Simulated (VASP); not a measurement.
Set up this calculation in VASP 6.6.1, as the native input.

```
Task                   : single point
Functional             : PBE
Potentials or basis    : VASP PAW PBE potentials, release 64 (Co, Al)
Cutoff                 : 520 eV
k mesh                 : 15 × 15 × 14
Occupations            : fermi-dirac, width 0.1 eV
Spin                   : no spin polarisation
Dipole correction      : no
Further INCAR settings : ALGO = Normal; EDIFF = 1e-06; NBANDS = 13
```

The structure of AlCo (WC type) lies in POSCAR:

```
AlCo
1.0
    2.6648994662      0.0000000000      0.0000000000
   -1.3324497331      2.3078706362      0.0000000000
    0.0000000000      0.0000000000      3.7360649546
Co Al
1 1
Direct
    0.0000000000      0.0000000000      0.0000000000
    0.3333333333      0.6666666667      0.5000000000
```

The input as run:

INCAR

```
SYSTEM = AlCo
ALGO = Normal
EDIFF = 1E-6
ENCUT = 520
GGA = PE
ISIF = 2
ISMEAR = -1
LASPH = .TRUE.
LCHARG = .TRUE.
LELF = .TRUE.
LREAL = .FALSE.
LVHAR = .TRUE.
LWAVE = .FALSE.
NBANDS = 13
NELM = 80
PREC = Accurate
SIGMA = 0.1
```

KPOINTS

```
k-points
0
G
  15 15 14
  0 0 0
```

Potentials or basis: VASP PAW PBE potentials, release 64 (Co, Al).

The run is started by

```sh
$ cat potpaw_PBE.64/Co/POTCAR potpaw_PBE.64/Al/POTCAR > POTCAR
$ mpirun -np 1 vasp_std > vasp.out
```

Results of the run:

* Pressure: 11.0 GPa
* Band gap on the k mesh: zero (bands 6 and 7 overlap by 1.73 eV)

Caveat: the cell stands under pressure; the run has no spin polarisation.

Run time: 67 s on 1 thread of Intel Xeon 6455B, with other jobs on the host, peak memory 0.19 GiB.
